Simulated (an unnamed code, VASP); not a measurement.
## ZnS: VASP beside the unnamed code

```xyz
8
Lattice="5.2659 -0.0162 0.0510 0.0162 -4.8584 0.1188 -0.0510 0.1188 -6.1614" Properties=species:S:1:pos:R:3 pbc="T T T"
Zn   -0.1136   -2.6984   -3.0399
Zn    2.7104    0.2455   -2.8653
Zn    2.4571   -2.6974   -0.0675
Zn   -0.0880    0.2015   -0.4808
S     3.7808   -3.2110   -4.6425
S     1.4044   -1.0016   -4.5916
S     1.5801   -3.9730   -1.4226
S     3.9624   -1.1327   -0.8646
```

Change from the starting cell: all atoms moved at random (sigma 0.22 Å a component), cell strained at random (sigma 0.05).

Alike in both runs: task single point; functional r2SCAN; k mesh 4 × 4 × 4; occupations gaussian, width 0.05 eV; no spin polarisation.

```csv
,VASP,unnamed code
version,VASP 6.6.1,unnamed code
potentials or method,"VASP PAW PBE potentials, release 64 (Zn, S)","scalar-relativistic, plane waves, PAW"
plane-wave cutoff (eV),520,500
valence electrons in the cell,72,72
```

```tsv
	VASP	unnamed code	unnamed code less VASP
gap on the k mesh at the Fermi level (eV)	0.52	0.54	+0.019
least direct gap on the mesh (eV)	0.62	0.64	+0.014
pressure (GPa)	11.7	11.4	-0.32
traceless stress, the component that is largest in VASP (GPa)	-8.95	-8.92	+0.028
rms of the force components (eV/Å)	3.505	3.450	-0.0544
```

VASP's potentials were made for PBE, not for r2SCAN. Atom by atom the forces differ by 0.057 eV/Å (rms over components).

How long it took:

|  | VASP | unnamed code |
| --- | --- | --- |
| wall time | not given | 26 s |
| run on | 1 core | 2 threads |
| processor | virtual AMD Turin | Intel Xeon Platinum 8259CL (Skylake/Cascade Lake) |
| launch command | `mpirun -np 1 vasp_std > vasp.out` | `dft run input.yaml --threads 2 --pin off --max-ram 5120MiB --backend cpu --events-out ev --progress --plain --runs-dir out` |

Each run was timed once on a host shared with other jobs, which can slow it. A time includes anything else that the run computed. The unnamed code was a development build. These times show the scale of the cost.
